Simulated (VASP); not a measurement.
## In14GaP16 (a cell with a defect): single point with PBE

The system is In14GaP16 (a cell with a defect).

```
Ga In P
1.0
    -5.90826    5.90826   -5.90826
     5.90826    5.90826    5.90826
     5.90826   -5.90826   -5.90826
Ga In P
1 14 16
Direct
  0.00949 0.00912 0.00172
  0.99826 0.24973 0.74041
  0.99545 0.48799 0.50060
  0.01489 0.76635 0.26162
  0.25006 0.99795 0.74037
  0.24373 0.48023 0.24368
  0.24988 0.75332 0.00103
  0.48835 0.99501 0.50054
  0.48061 0.24342 0.24368
  0.50428 0.50398 0.99281
  0.50693 0.74169 0.75545
  0.76663 0.01453 0.26159
  0.75368 0.24964 0.00110
  0.74193 0.50651 0.75538
  0.75065 0.75027 0.50274
  0.00039 0.00005 0.75838
  0.02720 0.25340 0.50383
  0.00087 0.50357 0.25241
  0.00166 0.76598 0.00033
  0.25383 0.02691 0.50382
  0.22894 0.22857 0.25013
  0.25073 0.50133 0.00023
  0.25160 0.74861 0.74958
  0.50384 0.00049 0.25234
  0.50165 0.25042 0.00022
  0.47660 0.47631 0.72838
  0.49570 0.74247 0.49748
  0.76640 0.00142 0.00039
  0.74891 0.25122 0.74959
  0.74288 0.49533 0.49750
  0.75377 0.75343 0.25334
```

```
Program             : VASP 6.6.1
Task                : single point
Functional          : PBE
Potentials or basis : VASP PAW PBE potentials, release 64 (Ga_d, In_d, P)
Cutoff              : 400 eV
k mesh              : 1 × 1 × 1
Occupations         : fermi-dirac, width 0.01 eV
Spin                : no spin polarisation
```

The largest force is 0.026 eV/Å.

Forces in eV/Å, atoms in the order of the input:
```
Ga   0.015  0.016 -0.013
In  -0.003  0.004  0.007
In  -0.004 -0.008 -0.003
In   0.006  0.005 -0.007
In  -0.007  0.005  0.003
In  -0.008 -0.008 -0.005
In   0.001  0.002  0.000
In   0.004 -0.008  0.004
In   0.006 -0.009  0.008
In  -0.001  0.007  0.001
In  -0.002 -0.005 -0.006
In   0.007  0.006 -0.007
In  -0.002  0.002  0.000
In   0.006 -0.005  0.002
In  -0.001  0.000  0.001
P   -0.005 -0.002  0.004
P    0.003 -0.001  0.002
P    0.002  0.002  0.003
P   -0.005 -0.002 -0.001
P   -0.002 -0.002 -0.003
P   -0.013  0.000  0.013
P    0.003 -0.002 -0.003
P    0.003  0.000  0.003
P   -0.003  0.001 -0.003
P    0.003 -0.001 -0.003
P    0.002  0.001 -0.002
P    0.003  0.005  0.004
P    0.000 -0.003  0.005
P   -0.003  0.000 -0.003
P   -0.003  0.005 -0.002
P   -0.003 -0.007  0.002
```

Levels at points of the mesh, in eV from the Fermi level:
| k point | band 136 | band 137 | band 138 | band 139 | band 140 | band 141 | band 142 | band 143 |
| --- | --- | --- | --- | --- | --- | --- | --- | --- |
| (0.00, 0.00, 0.00) | -0.93 | -0.26 | -0.23 | -0.22 | 0.22 | 1.21 | 1.26 | 1.29 |

Wall time 4.5 min on 1 thread of Intel(R) Xeon(R) Processor (Emerald Rapids), with other jobs on the host, peak memory 0.68 GiB.

Caveat: the k points lie up to 0.75 Å⁻¹ apart; the cell carries a net charge on a neutralising background, which shifts energy and pressure; the cell is charged against a uniform background, so pressure and absolute levels hang on convention; spin-orbit coupling is left out, which moves the levels of the heavy elements.
